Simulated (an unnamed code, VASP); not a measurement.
La2Zr2O: VASP beside the unnamed code

```
La Zr O
1.0
     4.30075    0.00000    0.00000
     0.00000    4.30075    0.00000
     0.00000    0.00000    6.22478
La Zr O
2 2 1
Direct
  0.00000 0.50000 0.00000
  0.50000 0.00000 0.00000
  0.50000 0.50000 0.68403
  0.50000 0.50000 0.31597
  0.50000 0.50000 0.00000
```

Alike in both runs: task relaxation of cell and atoms; functional PBE; k mesh 4 × 4 × 4; occupations gaussian, width 0.1 eV; no spin polarisation.

|  | VASP | unnamed code |
| --- | --- | --- |
| version | VASP 6.6.1 | unnamed code |
| potentials or method | VASP PAW PBE potentials, release 64 (La, Zr_sv, O), cutoff 600 eV | scalar-relativistic, plane waves, PAW |
| valence electrons in the cell | 52 | 52 |

|  | VASP | unnamed code | unnamed code less VASP |
| --- | --- | --- | --- |
| gap on the k mesh at the Fermi level, each at its own relaxed structure (eV) | none | none | - |
| relaxed volume (Å³/atom) | 33.60 | 33.35 | -0.248 |
| relaxed cell length with the largest relative difference (Å) | 5.002 | 4.984 | -0.0173 |

A gap of «none» marks a metal or a gap that the smearing closes.

The k mesh is coarse, so the values compare programs but aren't converged. Spin-orbit coupling is off throughout. Noted on VASP's run: the volume moved by over 15 %.

Cost of the runs:

- unnamed code: 67 s of wall time on 1 thread of an Intel Xeon Platinum 8259CL (Skylake/Cascade Lake), started by `dft run input.yaml --threads 1 --pin off --max-ram 2560MiB --backend cpu --events-out ev --progress --plain --runs-dir out`.

Each run was timed once on a host shared with other jobs, which can slow it. The unnamed code's time covers its whole relaxation, of 9 steps. The unnamed code was a development build. These times show the scale of the cost.
